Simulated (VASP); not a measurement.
Input of a VASP 6.6.1 run:

POSCAR

```
ZnSe
1.0
    2.8046004595      2.8046004595      0.0000000000
   -2.8046004595      2.8046004595      0.0000000000
    0.0000000000      2.8046004595      2.8652739831
Zn Se
1 1
Direct
    0.0000000000      0.0000000000      0.0000000000
    0.7500000000      0.2500000000      0.5000000000
```

The input INCAR.step1:

```
PREC     = Accurate       # precision mode
ENCUT    = 520            # plane-wave cutoff, eV
ISMEAR   = 0              # smearing method
SIGMA    = 0.01           # smearing width, eV
LREAL    = False          # projectors in reciprocal space
LASPH    = True           # aspherical terms in the spheres
NELM     = 60             # most SCF steps
NBANDS   = 16             # bands
GGA      = PE             # functional
ALGO     = Normal         # electronic algorithm
EDIFF    = 1E-4           # SCF threshold, eV
LWAVE    = True           # write WAVECAR
LCHARG   = False          # write CHGCAR
```

File INCAR.step2:

```
PREC     = Accurate       # precision mode
ENCUT    = 520            # plane-wave cutoff, eV
EDIFF    = 1E-6           # SCF threshold, eV
ISMEAR   = 0              # smearing method
SIGMA    = 0.01           # smearing width, eV
LREAL    = False          # projectors in reciprocal space
LASPH    = True           # aspherical terms in the spheres
NELM     = 60             # most SCF steps
ALGO     = Normal         # electronic algorithm
ISIF     = 2              # what is computed and relaxed
LWAVE    = False          # write WAVECAR
LCHARG   = True           # write CHGCAR
METAGGA  = R2SCAN         # meta-GGA
LMIXTAU  = True         
LELF     = True           # ELF
LVHAR    = True         
NBANDS   = 16             # bands
ISTART   = 1
```

The input KPOINTS:

```
regular mesh
0
Gamma
  8 8 8
```

Potentials or basis: VASP PAW PBE potentials, release 64 (Zn, Se).

Command:

```sh
$ cat potpaw_PBE.64/Zn/POTCAR potpaw_PBE.64/Se/POTCAR > POTCAR
$ cp INCAR.step1 INCAR
$ mpirun -np 1 vasp_std > vasp.out
$ cp INCAR.step2 INCAR
$ mpirun -np 1 vasp_std > vasp.out
```

Estimate the band gap on the k mesh.

1.88 eV.

Predict the pressure.

0.7 GPa.

Stress tensor (GPa, compression positive):
```
0.95 0.00 0.00
0.00 0.95 0.00
0.00 0.00 0.09
```

Caveat: the cell differs from its parent crystal (in-plane strain -0.01, then relaxed in part); the PAW data sets were made with another functional, which shifts forces and pressure a little.

The r2SCAN single point behind this (2 atoms in its input) took 3.3 min of wall time on one MPI rank of Intel Xeon Platinum 8259CL (Skylake/Cascade Lake). The host was shared, so the time is rough.
